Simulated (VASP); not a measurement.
# Zn in VASP: notebook

The runs below take Zn through single point, with PBEsol.

Program: VASP 6.6.1. These are calculated values, not measurements. Logs are shortened: lines on timing, memory, paths and dates and some standing lists are left out, and cuts for length are marked.

## Step 1: The cell of the first run

The cell holds a slab with vacuum, 5 atoms: a = 2.593 Å, b = 2.593 Å, c = 24.790 Å, α = 90.00°, β = 90.00°, γ = 120.00°.

## Step 2: Single point, PBEsol

File INCAR:

```
SYSTEM = Zn
PREC = Accurate
ENCUT = 400
EDIFF = 1E-6
ISMEAR = 0
SIGMA = 0.1
LREAL = .FALSE.
LASPH = .TRUE.
NELM = 120
ALGO = Normal
ISIF = 2
LWAVE = .FALSE.
LCHARG = .TRUE.
LDIPOL = .TRUE.
IDIPOL = 3
DIPOL = 0.5 0.5 0.500
GGA = PS
LELF = .TRUE.
LVHAR = .TRUE.
LVACPOTAV = .TRUE.
NBANDS = 38
GGA_COMPAT = .FALSE.
NELMDL = -8
```

File KPOINTS:

```
Automatic mesh
0
G
  15 15 1
  0 0 0
```

File POSCAR:

```
Zn
1.0
    2.5926807947      0.0000000000      0.0000000000
   -1.2963403974      2.2453274321      0.0000000000
    0.0000000000      0.0000000000     24.7901341286
Zn
5
Direct
    0.3333333333      0.6666666667      0.3062990855
    0.6666666667      0.3333333333      0.4041732012
    0.3333333333      0.6666666667      0.4999999965
    0.6666666667      0.3333333333      0.5958267960
    0.3333333333      0.6666666667      0.6937009208
```

Potentials or basis: VASP PAW PBE potentials, release 64 (Zn).

Run with:

```bash
cat potpaw_PBE.64/Zn/POTCAR > POTCAR
mpirun -np 1 vasp_std > vasp.out
```

OUTCAR:

```text
SYSTEM = Zn
   PREC = Accurate
   ENCUT = 400
   EDIFF = 1E-6
   ISMEAR = 0
   LREAL = .FALSE.
   LASPH = .TRUE.
   NELM = 120
   ISIF = 2
   GGA = PS
   NELMDL = -8

 ion  position               nearest neighbor table
   1  0.333  0.667  0.306-   2 2.85   2 2.85   2 2.85
   2  0.667  0.333  0.404-   3 2.81   3 2.81   3 2.81   1 2.85   1 2.85   1 2.85
   3  0.333  0.667  0.500-   2 2.81   2 2.81   2 2.81   4 2.81   4 2.81   4 2.81
   4  0.667  0.333  0.596-   3 2.81   3 2.81   3 2.81   5 2.85   5 2.85   5 2.85
   5  0.333  0.667  0.694-   4 2.85   4 2.85   4 2.85

  LATTYP: Found a hexagonal cell.
 ALAT       =     2.5926807947
 C/A-ratio  =     9.5615835853

  Lattice vectors:

 A1 = (   2.5926807947,   0.0000000000,   0.0000000000)
 A2 = (  -1.2963403974,   2.2453274321,   0.0000000000)
 A3 = (   0.0000000000,   0.0000000000,  24.7901341286)

Analysis of symmetry for initial positions (statically):
=====================================================================
 Subroutine PRICEL returns:
 Original cell was already a primitive cell.

 Routine SETGRP: Setting up the symmetry group for a
 hexagonal supercell.

 Subroutine GETGRP returns: Found 12 space group operations
 (whereof 12 operations were pure point group operations)
 out of a pool of 24 trial point group operations.

The static configuration has the point symmetry D_3h.

Analysis of symmetry for dynamics (positions and initial velocities):
=====================================================================
 Subroutine PRICEL returns:
 Original cell was already a primitive cell.

 Routine SETGRP: Setting up the symmetry group for a
 hexagonal supercell.

 Subroutine GETGRP returns: Found 12 space group operations
 (whereof 12 operations were pure point group operations)
 out of a pool of 24 trial point group operations.

The dynamic configuration has the point symmetry D_3h.

 Subroutine INISYM returns: Found 12 space group operations
 (whereof 12 operations are pure point group operations),
 and found     1 'primitive' translations

----------------------------------------------------------------------------------------

                                     Primitive cell

  volume of cell :     144.3137

  direct lattice vectors                    reciprocal lattice vectors
     2.592680795  0.000000000  0.000000000     0.385701164  0.222684671  0.000000000
    -1.296340397  2.245327432  0.000000000     0.000000000  0.445369342  0.000000000
     0.000000000  0.000000000 24.790134129     0.000000000  0.000000000  0.040338628

  length of vectors
     2.592680795  2.592680795 24.790134129     0.445369342  0.445369342  0.040338628

  position of ions in fractional coordinates (direct lattice)
     0.333333333  0.666666667  0.306299086
     0.666666667  0.333333333  0.404173201
     0.333333333  0.666666667  0.499999997
     0.666666667  0.333333333  0.595826796
     0.333333333  0.666666667  0.693700921

  ion indices of the primitive-cell ions
   primitive index   ion index
                 1           1
                 2           2
                 3           3
                 4           4
                 5           5

----------------------------------------------------------------------------------------

 KPOINTS: Automatic mesh

Automatic generation of k-mesh.
 Grid dimensions read from file:
 generate k-points for:   15   15    1

 Generating k-lattice:

  Cartesian coordinates                     Fractional coordinates (reciprocal lattice)
     0.025713411  0.014845645  0.000000000     0.066666667 -0.000000000  0.000000000
     0.000000000  0.029691289  0.000000000     0.000000000  0.066666667  0.000000000
     0.000000000  0.000000000  0.040338628     0.000000000  0.000000000  1.000000000

  Length of vectors
     0.029691289  0.029691289  0.040338628

  Shift w.r.t. Gamma in fractional coordinates (k-lattice)
     0.000000000  0.000000000  0.000000000

 Subroutine IBZKPT returns following result:
 ===========================================

 Found     27 irreducible k-points:

 Following reciprocal coordinates:
            Coordinates               Weight
  0.000000  0.000000  0.000000      1.000000
  0.066667 -0.000000  0.000000      6.000000
  0.133333  0.000000  0.000000      6.000000
  0.200000  0.000000  0.000000      6.000000
  0.266667  0.000000  0.000000      6.000000
  0.333333 -0.000000  0.000000      6.000000
[... 16 lines left out ...]
  0.333333  0.200000  0.000000     12.000000
  0.400000  0.200000  0.000000      6.000000
 [... further k-points ...]
   k-points           NKPTS =     27   k-points in BZ     NKDIM =     27   number of bands    NBANDS=     38
   number of dos      NEDOS =    301   number of ions     NIONS =      5
   total plane-waves  NPLWV =  52488
   dimension x,y,z NGX =    18 NGY =   18 NGZ =  162
   dimension x,y,z NGXF=    36 NGYF=   36 NGZF=  324
   ions per type =               5
   NGX,Y,Z   is equivalent  to a cutoff of  11.54, 11.54, 10.86 a.u.
   NGXF,Y,Z  is equivalent  to a cutoff of  23.08, 23.08, 21.73 a.u.
 SYSTEM =  Zn
   PREC   = accura    normal or accurate (medium, high low for compatibility)
   ISTART =      0    job   : 0-new  1-cont  2-samecut
   ICHARG =      2    charge: 1-file 2-atom 10-const
   ISPIN  =      1    spin polarized calculation?
   LNONCOLLINEAR =      F non collinear calculations
   LSORBIT =      F    spin-orbit coupling
   LASPH  =      T    aspherical Exc in radial PAW
   ENCUT  =  400.0 eV  29.40 Ry    5.42 a.u.   4.23  4.23 40.43*2*pi/ulx,y,z
   NELM   =    120;   NELMIN=  2; NELMDL= -8     # of ELM steps
   EDIFF  = 0.1E-05   stopping-criterion for ELM
   LREAL  =      F    real-space projection
   EDIFFG = 0.1E-04   stopping-criterion for IOM
   NSW    =      0    number of steps for IOM
   IBRION =     -1    ionic relax: 0-MD 1-quasi-New 2-CG
   NFREE  =      0    steps in history (QN), initial steepest desc. (CG)
   ISIF   =      2    stress and relaxation
   ISYM   =      2    0-nonsym 1-usesym 2-fastsym
   POTIM  = 0.5000    time-step for ionic-motion
   TEBEG  =    0.0;   TEEND  =   0.0 temperature during run
   PSTRESS=    0.0 pullay stress
   NELECT =      60.0000    total number of electrons
   NUPDOWN=      -1.0000    fix difference up-down
   EMIN   =  10.00;   EMAX   =-10.00  energy-range for DOS
   EFERMI =   0.00;   METHOD = LEGACY
   ISMEAR =     0;   SIGMA  =   0.10  broadening in eV -4-tet -1-fermi 0-gaus
   EFERMI_NEDOS =   21; number of points for ismear=-14 and -15
   IALGO  =     38    algorithm
   IMIX   =      4    mixing-type and parameters
     AMIX     =   0.40;   BMIX     =  1.00
     AMIX_MAG =   1.60;   BMIX_MAG =  1.00
  volume/ion in A,a.u.               =      28.86       194.78
  Fermi-wavevector in a.u.,A,eV,Ry     =   1.221864  2.308987 20.312825  1.492951
  Thomas-Fermi vector in A             =   2.357031
   LORBIT       =      0    0 simple, 1 ext, 2 COOP (PROOUT), +10 PAW based schemes
   GGA     = PS    functional components
   LHFCALC =     F    Hartree Fock is set to
   AEXX    =    0.0000 exact exchange contribution
   IVDW    =     0    specifies the selected vdW correction
   LEPSILON=     F    determine dielectric tensor
   LRPA    =     F    only Hartree local field effects (RPA)
 non-spin polarized calculation
 Gauss-broadening in eV      SIGMA  =   0.10
  energy-cutoff  :      400.00
  volume of cell :      144.31
 maximum number of plane-waves:      2655
 NGX is ok and might be reduce to    18

 dipolmoment           0.000000      0.000000     -0.000000 electrons x Angstroem

 number of electron      60.0000115 magnetization

 dipolmoment           0.000000      0.000000      0.000000 electrons x Angstroem

 Free energy of the ion-electron system (eV)
  ---------------------------------------------------
  ext. energy  EPLUGINS =         0.00000000
  ---------------------------------------------------
  free energy    TOTEN  =        -7.57583187 eV

  energy without entropy =       -7.56979774  energy(sigma->0) =       -7.57281480

 E-fermi :  -0.4598     XC(G=0):  -6.5389

 val. band max:       -0.5374613278   @ k =   0.3333   0.1333   0.0000
 cond. band min:      -0.4447028880   @ k =   0.0000   0.0000   0.0000
 fundamental gap:      0.0927584398
 Fermi energy:        -0.4598235699

 k-point     1 :       0.0000    0.0000    0.0000
  band No.  band energies     occupation
      1     -11.3336      2.00000
      2     -10.5647      2.00000
      3      -9.7986      2.00000
      4      -9.3105      2.00000
      5      -9.3043      2.00000
      6      -8.5597      2.00000
[... 30 lines left out ...]
     37       6.2711      0.00000
     38       6.3647      0.00000

 k-point     2 :       0.0667   -0.0000    0.0000
  band No.  band energies     occupation
      1     -11.1953      2.00000
      2     -10.4311      2.00000
      3      -9.6861      2.00000
      4      -9.2358      2.00000
      5      -9.2180      2.00000
      6      -8.5473      2.00000
[... 30 lines left out ...]
     37       6.4014      0.00000
     38       6.4969      0.00000

 k-point     3 :       0.1333    0.0000    0.0000
  band No.  band energies     occupation
      1     -10.7898      2.00000
      2     -10.0466      2.00000
      3      -9.3864      2.00000
      4      -9.0329      2.00000
      5      -8.9930      2.00000
      6      -8.5246      2.00000
[... 30 lines left out ...]
     37       6.7897      0.00000
     38       6.8917      0.00000

 k-point     4 :       0.2000    0.0000    0.0000
  band No.  band energies     occupation
      1     -10.1615      2.00000
      2      -9.4971      2.00000
      3      -9.0657      2.00000
      4      -8.7891      2.00000
      5      -8.7569      2.00000
      6      -8.5212      2.00000
[... 30 lines left out ...]
     37       7.4217      0.00000
     38       7.5388      0.00000
[... 703 lines left out ...]
      4      -8.6058      2.00000
      5      -8.6014      2.00000
      6      -8.5678      2.00000
[... 30 lines left out ...]
     37       5.6328      0.00000
     38       5.9399      0.00000

 k-point    23 :       0.3333    0.2000    0.0000
  band No.  band energies     occupation
      1      -8.8677      2.00000
      2      -8.8676      2.00000
      3      -8.7790      2.00000
      4      -8.6533      2.00000
      5      -8.6031      2.00000
      6      -8.5659      2.00000
[... 30 lines left out ...]
     37       5.1305      0.00000
     38       5.2547      0.00000

 k-point    24 :       0.4000    0.2000    0.0000
  band No.  band energies     occupation
      1      -8.8865      2.00000
      2      -8.8782      2.00000
      3      -8.7928      2.00000
      4      -8.6723      2.00000
      5      -8.6048      2.00000
      6      -8.5585      2.00000
[... 30 lines left out ...]
     37       5.1065      0.00000
     38       5.2207      0.00000

 [... further k-points ...]
[... 5 lines left out ...]
  --------------------------------------------------------------------------------------
  -------------------------------------------------------------------------------------
  Total       -0.5316700     -0.5316700     -0.1748333      0.0000000      0.0000000      0.0000000
  in kB       -5.9026243     -5.9026243     -1.9410068      0.0000000      0.0000000      0.0000000
  external PRESSURE =      -4.5820851 kB  Pullay stress =       0.0000000 kB

 VOLUME and BASIS-vectors are now :
 -----------------------------------------------------------------------------
  energy-cutoff  :      400.00
  volume of cell :      144.31
      direct lattice vectors                 reciprocal lattice vectors
     2.592680795  0.000000000  0.000000000     0.385701164  0.222684671  0.000000000
    -1.296340397  2.245327432  0.000000000     0.000000000  0.445369342  0.000000000
     0.000000000  0.000000000 24.790134129     0.000000000  0.000000000  0.040338628

 POSITION                                       TOTAL-FORCE (eV/Angst)
 -----------------------------------------------------------------------------------
     -0.00000      1.49688      7.59320        -0.000000      0.000000     -0.013017
      1.29634      0.74844     10.01951         0.000000     -0.000000      0.003154
     -0.00000      1.49688     12.39507        -0.000000     -0.000000      0.000000
      1.29634      0.74844     14.77063        -0.000000      0.000000     -0.003154
     -0.00000      1.49688     17.19694         0.000000     -0.000000      0.013017
 -----------------------------------------------------------------------------------
    total drift:                                0.000000     -0.000000      0.000001

  FREE ENERGIE OF THE ION-ELECTRON SYSTEM (eV)
  ---------------------------------------------------
  free  energy   TOTEN  =        -7.5758318708 eV

  energy  without entropy=       -7.5697977356  energy(sigma->0) =       -7.57281480

 vacuum level on the upper side and lower side of the slab         3.690         3.690
```

Run time: 2.4 min. Hardware: 1 thread of Intel Xeon 8481C, shared host; peak memory 0.25 GiB.

What came out:

- Free energy: -7.5758 eV
- Largest force: 0.013 eV/Å
- Band gap on the k mesh: zero (bands 30 and 31 overlap by 4.08 eV)

Forces on the atoms (eV/Å):
```
Zn   0.000  0.000 -0.013
Zn   0.000  0.000  0.003
Zn   0.000  0.000  0.000
Zn   0.000  0.000 -0.003
Zn   0.000  0.000  0.013
```

Caveat: the PAW data sets were made with another functional, which shifts forces and pressure a little.

## Step 3: Single point, PBEsol

Edit INCAR of step 2 so:

```diff
@@ -12,3 +12,3 @@
 LWAVE = .FALSE.
-LCHARG = .TRUE.
+LCHARG = .FALSE.
 LDIPOL = .TRUE.
@@ -17,5 +17,2 @@
 GGA = PS
-LELF = .TRUE.
-LVHAR = .TRUE.
-LVACPOTAV = .TRUE.
 NBANDS = 38
```

KPOINTS is that of step 2.

File POSCAR:

```
Zn
1.0
    2.5926807947      0.0000000000      0.0000000000
   -1.2963403974      2.2453274321      0.0000000000
    0.0000000000      0.0000000000     24.7901341286
Zn
5
Direct
    0.3333333333      0.6666666667      0.3025397104
    0.6666666667      0.3333333333      0.4012698552
    0.3333333333      0.6666666667      0.5000000000
    0.6666666667      0.3333333333      0.5987301448
    0.3333333333      0.6666666667      0.6974602896
```

Potentials or basis: VASP PAW PBE potentials, release 64 (Zn).

Run with:

```bash
cat potpaw_PBE.64/Zn/POTCAR > POTCAR
mpirun -np 1 vasp_std > vasp.out
```

Wall time 2.1 min (1 thread of Intel Xeon 8481C, shared host); peak memory 0.25 GiB.

The run converged. Its results:

| Property | Result |
| --- | --- |
| Free energy | -7.5724 eV |
| Largest force | 0.065 eV/Å |
| Band gap on the k mesh | zero (bands 30 and 31 overlap by 4.10 eV) |

Forces in eV/Å, atoms in the order of the input:
```
Zn   0.000  0.000 -0.003
Zn   0.000  0.000  0.065
Zn   0.000  0.000  0.000
Zn   0.000  0.000 -0.065
Zn   0.000  0.000  0.003
```

Levels at points of the mesh, in eV from the Fermi level:
```tsv
k point	band 28	band 29	band 30	band 31	band 32	band 33
(0.00, 0.00, 0.00)	-6.87	-6.38	-4.47	-2.82	-0.15	2.31
```

Caveat: the PAW data sets were made with another functional, which shifts forces and pressure a little.

The gap in the log of VASP goes by the Fermi energy; the results here count the filled bands.